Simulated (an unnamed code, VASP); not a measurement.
Given: the input of a run of the unnamed code on MnS.

File input.yaml:

```yaml
crystal:
  lattice:
    - [0.0, 2.5060127231, 2.5060127231]
    - [2.5060127231, 0.0, 2.5060127231]
    - [2.5060127231, 2.5060127231, 0.0]
  atoms:
    - { symbol: Mn, position: [0.0, 0.0, 0.0], spin: 4.0 }
    - { symbol: S, position: [0.75, 0.75, 0.75] }
hamiltonian:
  xc: pbe
  pseudopotentials: { kind: paw, level: accurate }
magnetization:
  spin_polarized: true
kpoints:
  mp_grid: { grid: [9, 9, 9] }
scf:
  occupations: { method: fermi_dirac, width: 0.05 }
output:
  forces: true
  stress: true
  eigenvalues: true
```

Potentials or basis: unnamed-code PAW earlier set.

Command:

```sh
$ dft run input.yaml --threads 2 --pin off --max-ram 5120MiB --backend cpu --events-out ev --progress --plain --runs-dir out
```

Q: Translate it to VASP 6.6.1. Potentials there: VASP PAW PBE potentials, release 64 (Mn_pv, S).

A: As run (the cutoff follows the program's own potentials):

File INCAR:

```
  ALGO = All
  EDIFF = 1E-6
  ENCUT = 540
  GGA = PE
  GGA_COMPAT = False
  ISEARCH = 1
  ISIF = 2
  ISMEAR = -1
  ISPIN = 2
  KPAR = 4
  LASPH = True
  LCHARG = False
  LMAXMIX = 4
  LORBIT = 11
  LREAL = False
  LWAVE = False
  MAGMOM = 4 0
  NBANDS = 20
  NELM = 300
  PREC = Accurate
  SIGMA = 0.05
```

File KPOINTS:

```
k-points
0
Gamma
  9 9 9
```

POSCAR

```
MnS
1.0
    0.0000000000      2.5060127231      2.5060127231
    2.5060127231      0.0000000000      2.5060127231
    2.5060127231      2.5060127231      0.0000000000
Mn S
1 1
Direct
    0.0000000000      0.0000000000      0.0000000000
    0.7500000000      0.7500000000      0.7500000000
```

Potentials or basis: VASP PAW PBE potentials, release 64 (Mn_pv, S).

Launch:

```sh
$ cat potpaw_PBE.64/Mn_pv/POTCAR potpaw_PBE.64/S/POTCAR > POTCAR
$ mpirun -np 4 vasp_std > vasp.out
```

Both were run:

|  | VASP | unnamed code | unnamed code less VASP |
| --- | --- | --- | --- |
| gap on the k mesh at the Fermi level (eV) | none | none | - |
| pressure (GPa) | -2.2 | -2.3 | -0.09 |
| net moment per atom (μB) | 0.13 | 0.13 | +0.002 |
| size of the moment on the site where the two differ most (μB) | 0.24 | 0.22 | -0.020 |

Site moments also hang on the region over which each program counts them. A gap of «none» marks a metal or a gap that the smearing closes. With one functional, cell and mesh, what is left measures potentials, basis and numerics. VASP's potentials hold 19 valence electrons a cell and the unnamed code's 21, so a difference there can come from the potentials and not from the codes.

Time and hardware:

|  | unnamed code | VASP |
| --- | --- | --- |
| wall time | 17 s | not given |
| run on | 2 threads | 4 cores (one MPI rank each) |
| processor | AMD EPYC 7B13 (Zen 3) | Intel Xeon 6975P-C (Granite Rapids) |
| launch command | `dft run input.yaml --threads 2 --pin off --max-ram 5120MiB --backend cpu --events-out ev --progress --plain --runs-dir out` | `mpirun -np 4 vasp_std > vasp.out` |

Each run was timed once on a shared host, so it is rough. A time includes anything else that the run computed. The unnamed code was a development build. These times show the scale of the cost.
